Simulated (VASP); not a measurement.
# WCl3F2 (P3m1) in VASP: single point with PBE

Aim: the single point of WCl3F2 with PBE.

Program: VASP 6.6.1. These are calculated values, not measurements. Logs are shortened: lines on timing, memory, paths and dates and some standing lists are left out, and cuts for length are marked.

### 1 The cell of the first run

Symmetry: P3m1, No. 156, trigonal system. Conventional cell: a = 3.989 Å, b = 3.989 Å, c = 8.375 Å, α = 90.00°, β = 90.00°, γ = 120.00°. W (site symmetry 3m) has 4 Cl at 2.15 to 2.42 Å and 6 F at 2.39 to 2.91 Å within 3.0 Å. Within 3.2 Å of Cl (site symmetry 3m) lie 3 W at 2.42 Å and 6 F at 2.52 to 2.68 Å. Within 3.8 Å of Cl (site symmetry 3m) lie 4 Cl at 2.89 to 3.72 Å and 3 F at 3.55 Å. Cl (site symmetry 3m) has 1 W at 2.15 Å and 3 F at 2.77 Å and 3 Cl at 2.89 Å within 2.9 Å. F (site symmetry 3m) has 3 W at 2.39 Å and 1 F at 2.39 Å and 6 Cl at 2.68 to 2.77 Å within 3.2 Å. Within 3.2 Å of F (site symmetry 3m) lie 1 F at 2.39 Å and 3 Cl at 2.52 Å and 3 W at 2.91 Å.

The cell was generated, and may not be a known phase.

### 2 Single point, PBE

INCAR

```
  PREC = Accurate
  ENCUT = 600
  EDIFF = 1E-6
  ISMEAR = 0
  SIGMA = 0.15
  LREAL = F
  LASPH = T
  NELM = 120
  ALGO = Normal
  ISIF = 2
  LWAVE = F
  LCHARG = F
  GGA = PE
  NBANDS = 34
  GGA_COMPAT = F
```

KPOINTS

```
Automatic mesh
0
Gamma
  3 3 2
```

POSCAR

```
WCl3F2
1.0
    3.9894244703      0.0000000000      0.0000000000
   -1.9947122351      3.4549429377      0.0000000000
    0.0000000000      0.0000000000      8.3745276403
W Cl F
1 3 2
Direct
    0.0000000000      0.0000000000      0.9158073800
    0.3333333333      0.6666666667      0.0056904656
    0.3333333333      0.6666666667      0.4503500706
    0.0000000000      0.0000000000      0.6590182257
    0.6666666667      0.3333333333      0.8417057256
    0.6666666667      0.3333333333      0.1274291725
```

Potentials or basis: VASP PAW PBE potentials, release 64 (W_sv, Cl, F).

The run is started by

```
> cat potpaw_PBE.64/W_sv/POTCAR potpaw_PBE.64/Cl/POTCAR potpaw_PBE.64/F/POTCAR > POTCAR
> mpirun -np 1 vasp_std > vasp.out
```

OUTCAR:

```text
PREC = Accurate
   ENCUT = 600
   EDIFF = 1E-6
   ISMEAR = 0
   LREAL = F
   LASPH = T
   NELM = 120
   ISIF = 2
   GGA = PE

 ion  position               nearest neighbor table
   1  0.000  0.000  0.916-   4 2.15   5 2.39   5 2.39   5 2.39   2 2.42   2 2.42   2 2.42
   2  0.333  0.667  0.006-   1 2.42   1 2.42   1 2.42
   3  0.333  0.667  0.450-
   4  0.000  0.000  0.659-   1 2.15
   5  0.667  0.333  0.842-   1 2.39   1 2.39   1 2.39
   6  0.667  0.333  0.127-

  LATTYP: Found a hexagonal cell.
 ALAT       =     3.9894244703
 C/A-ratio  =     2.0991819002

  Lattice vectors:

 A1 = (   3.9894244703,   0.0000000000,   0.0000000000)
 A2 = (  -1.9947122351,   3.4549429377,   0.0000000000)
 A3 = (   0.0000000000,   0.0000000000,   8.3745276403)

Analysis of symmetry for initial positions (statically):
=====================================================================
 Subroutine PRICEL returns:
 Original cell was already a primitive cell.

 Routine SETGRP: Setting up the symmetry group for a
 hexagonal supercell.

 Subroutine GETGRP returns: Found  6 space group operations
 (whereof  6 operations were pure point group operations)
 out of a pool of 24 trial point group operations.

The static configuration has the point symmetry C_3v.

Analysis of symmetry for dynamics (positions and initial velocities):
=====================================================================
 Subroutine PRICEL returns:
 Original cell was already a primitive cell.

 Routine SETGRP: Setting up the symmetry group for a
 hexagonal supercell.

 Subroutine GETGRP returns: Found  6 space group operations
 (whereof  6 operations were pure point group operations)
 out of a pool of 24 trial point group operations.

The dynamic configuration has the point symmetry C_3v.

 Subroutine INISYM returns: Found  6 space group operations
 (whereof  6 operations are pure point group operations),
 and found     1 'primitive' translations

----------------------------------------------------------------------------------------

                                     Primitive cell

[... 75 lines left out ...]
   LSORBIT =      F    spin-orbit coupling
   LASPH  =      T    aspherical Exc in radial PAW
   ENCUT  =  600.0 eV  44.10 Ry    6.64 a.u.   7.97  7.97 16.73*2*pi/ulx,y,z
   NELM   =    120;   NELMIN=  2; NELMDL= -5     # of ELM steps
   EDIFF  = 0.1E-05   stopping-criterion for ELM
   LREAL  =      F    real-space projection
   EDIFFG = 0.1E-04   stopping-criterion for IOM
   NSW    =      0    number of steps for IOM
   IBRION =     -1    ionic relax: 0-MD 1-quasi-New 2-CG
   NFREE  =      0    steps in history (QN), initial steepest desc. (CG)
   ISIF   =      2    stress and relaxation
   ISYM   =      2    0-nonsym 1-usesym 2-fastsym
   POTIM  = 0.5000    time-step for ionic-motion
   TEBEG  =    0.0;   TEEND  =   0.0 temperature during run
   PSTRESS=    0.0 pullay stress
   NELECT =      49.0000    total number of electrons
   NUPDOWN=      -1.0000    fix difference up-down
   EMIN   =  10.00;   EMAX   =-10.00  energy-range for DOS
   EFERMI =   0.00;   METHOD = LEGACY
   ISMEAR =     0;   SIGMA  =   0.15  broadening in eV -4-tet -1-fermi 0-gaus
   EFERMI_NEDOS =   21; number of points for ismear=-14 and -15
   IALGO  =     38    algorithm
   IMIX   =      4    mixing-type and parameters
     AMIX     =   0.40;   BMIX     =  1.00
     AMIX_MAG =   1.60;   BMIX_MAG =  1.00
  volume/ion in A,a.u.               =      19.24       129.82
  Fermi-wavevector in a.u.,A,eV,Ry     =   1.230372  2.325066 20.596701  1.513815
  Thomas-Fermi vector in A             =   2.365223
   LORBIT       =      0    0 simple, 1 ext, 2 COOP (PROOUT), +10 PAW based schemes
   GGA     = PE    functional components
   LHFCALC =     F    Hartree Fock is set to
   AEXX    =    0.0000 exact exchange contribution
   IVDW    =     0    specifies the selected vdW correction
   LEPSILON=     F    determine dielectric tensor
   LRPA    =     F    only Hartree local field effects (RPA)
 non-spin polarized calculation
 Gauss-broadening in eV      SIGMA  =   0.15
  energy-cutoff  :      600.00
  volume of cell :      115.43
 maximum number of plane-waves:      3870
 NGX is ok and might be reduce to    32

 number of electron      48.9999993 magnetization

 Free energy of the ion-electron system (eV)
  ---------------------------------------------------
  ext. energy  EPLUGINS =         0.00000000
  ---------------------------------------------------
  free energy    TOTEN  =       -24.76434367 eV

  energy without entropy =      -24.69470489  energy(sigma->0) =      -24.72952428

 E-fermi :   2.4533     XC(G=0):  -9.1558

 val. band max:        2.4456576912   @ k =   0.0000   0.0000   0.0000
 cond. band min:       2.5665741519   @ k =   0.3333   0.0000   0.0000
 fundamental gap:      0.1209164607
 Fermi energy:         2.4533352474

 k-point     1 :       0.0000    0.0000    0.0000
  band No.  band energies     occupation
      1     -73.4777      2.00000
      2     -37.6696      2.00000
      3     -37.6178      2.00000
      4     -37.6178      2.00000
      5     -21.6908      2.00000
      6     -18.8283      2.00000
[... 211 lines left out ...]
     33      11.9014      0.00000
     34      12.2445      0.00000

------------------------ aborting loop because EDIFF is reached ----------------------------------------

  FORCE on cell =-STRESS in cart. coord.  units (eV):
  Direction    XX          YY          ZZ          XY          YZ          ZX
  --------------------------------------------------------------------------------------
  -------------------------------------------------------------------------------------
  Total       -0.0464906     -0.0464906      0.2954689     -0.0000000      0.0000000      0.0000000
  in kB       -0.6453033     -0.6453033      4.1011995     -0.0000000      0.0000000      0.0000000
  external PRESSURE =       0.9368643 kB  Pullay stress =       0.0000000 kB

 VOLUME and BASIS-vectors are now :
 -----------------------------------------------------------------------------
  energy-cutoff  :      600.00
  volume of cell :      115.43
      direct lattice vectors                 reciprocal lattice vectors
     3.989424470  0.000000000  0.000000000     0.250662723  0.144720190  0.000000000
    -1.994712235  3.454942938  0.000000000     0.000000000  0.289440381  0.000000000
     0.000000000  0.000000000  8.374527640     0.000000000  0.000000000  0.119409720

 POSITION                                       TOTAL-FORCE (eV/Angst)
 -----------------------------------------------------------------------------------
      0.00000      0.00000      7.66945        -0.000000     -0.000000      0.012649
     -0.00000      2.30330      0.04765         0.000000     -0.000000      0.011034
     -0.00000      2.30330      3.77147        -0.000000     -0.000000     -0.005129
      0.00000      0.00000      5.51897        -0.000000      0.000000     -0.008794
      1.99471      1.15165      7.04889        -0.000000     -0.000000     -0.021350
      1.99471      1.15165      1.06716        -0.000000     -0.000000      0.011590
 -----------------------------------------------------------------------------------
    total drift:                                0.000001     -0.000000     -0.001064

  FREE ENERGIE OF THE ION-ELECTRON SYSTEM (eV)
  ---------------------------------------------------
  free  energy   TOTEN  =       -24.7643436657 eV

  energy  without entropy=      -24.6947048913  energy(sigma->0) =      -24.72952428
```

Wall time 31 s (1 thread of Intel Xeon 8481C, shared host); peak memory 0.25 GiB.

What came out:

- Free energy: -24.7643 eV
- Pressure: 0.1 GPa
- Largest force: 0.021 eV/Å
- Band gap on the k mesh: zero (an odd number of electrons rules out a gap without spin polarisation)

Forces on the atoms (eV/Å):
```
W    0.000  0.000  0.013
Cl   0.000  0.000  0.011
Cl   0.000  0.000 -0.005
Cl   0.000  0.000 -0.009
F    0.000  0.000 -0.021
F    0.000  0.000  0.012
```

Levels at points of the mesh, in eV from the Fermi level:
```csv
k point,band 23,band 24,band 25,band 26,band 27,band 28
"(0.00, 0.00, 0.00)",-0.81,-0.81,-0.01,-0.01,2.10,2.87
"(0.00, 0.00, 0.50)",-0.75,-0.75,-0.06,-0.06,2.12,2.87
```

Caveat: the k points lie up to 0.61 Å⁻¹ apart, too coarse for converged energies and pressures of a metal; spin-orbit coupling is left out, which moves the levels of the heavy elements; an odd number of electrons without spin polarisation forces a metal; a magnetic or distorted state may lie lower.

The gap in the log of VASP goes by the Fermi energy; the results here count the filled bands.